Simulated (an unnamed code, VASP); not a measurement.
# Si2C in VASP and in the unnamed code

The input INCAR:

```
ALGO = Normal
EDIFF = 1E-7
EDIFFG = -0.04
ENCUT = 600
GGA = PE
GGA_COMPAT = F
IBRION = 2
ISIF = 3
ISMEAR = 0
LASPH = T
LCHARG = F
LREAL = F
LWAVE = F
NELM = 120
NELMIN = 4
NSW = 90
PREC = Accurate
SIGMA = 0.1
```

Contents of KPOINTS:

```
k-points
0
Gamma
  6 6 6
```

File POSCAR:

```
Si2C
1.0
    4.4324547400      0.0000000000      0.0000000000
   -2.2162273700      3.8386184100      0.0000000000
    0.0000000000      0.0000000000      2.8597836300
Si C
2 1
Direct
    0.3333333300      0.6666666700      0.5000000000
    0.6666666700      0.3333333300      0.5000000000
    0.0000000000      0.0000000000      0.0000000000
```

Input for the unnamed code:

```yaml
crystal:
  lattice:
    - [4.43245474, 0.0, 0.0]
    - [-2.21622737, 3.83861841, 0.0]
    - [0.0, 0.0, 2.85978363]
  atoms:
    - { symbol: Si, position: [0.33333333, 0.66666667, 0.5] }
    - { symbol: Si, position: [0.66666667, 0.33333333, 0.5] }
    - { symbol: C, position: [0.0, 0.0, 0.0] }
basis:
  ecutwfc: 420
kpoints:
  mp_grid: { grid: [6, 6, 6] }
hamiltonian:
  xc: pbe
scf:
  occupations: { method: gaussian, width: 0.1 }
  lower_state_search: "off"
output:
  forces: true
  stress: true
  eigenvalues: true
relax:
  adjacent_minimum: "off"
  f_tol: 0.04
  max_steps: 70
  cell: { stress_tol: 0.4 }
```

Change from the starting cell: species swapped into the Li2Pd type (P6/mmm, No. 191).

Alike in both runs: task relaxation of cell and atoms; functional PBE; k mesh 6 × 6 × 6; occupations gaussian, width 0.1 eV; no spin polarisation.

|  | VASP | unnamed code |
| --- | --- | --- |
| version | VASP 6.6.1 | unnamed code |
| potentials or method | VASP PAW PBE potentials, release 64 (Si, C), cutoff 600 eV | scalar-relativistic, plane waves, PAW |
| valence electrons in the cell | 12 | 12 |

|  | VASP | unnamed code | unnamed code less VASP |
| --- | --- | --- | --- |
| gap on the k mesh at the Fermi level, each at its own relaxed structure (eV) | none | none | - |
| relaxed volume (Å³/atom) | 12.64 | 12.67 | +0.027 |
| relaxed cell length with the largest relative difference (Å) | 3.999 | 4.002 | +0.0034 |

A gap of «none» marks a metal or a gap that the smearing closes.

The k mesh is coarse, so the values compare programs but aren't converged. Noted on VASP's run: the volume moved by over 15 %.

Time and hardware:

- unnamed code: 8.5 s of wall time on 1 thread of an Arm Neoverse V2, started by `dft run input.yaml --threads 1 --pin off --max-ram 2560MiB --backend cpu --events-out ev --progress --plain --runs-dir out`.

Each run was timed once on a host shared with other jobs, which can slow it. The unnamed code's time covers its whole relaxation, of 8 steps. The unnamed code was a development build.
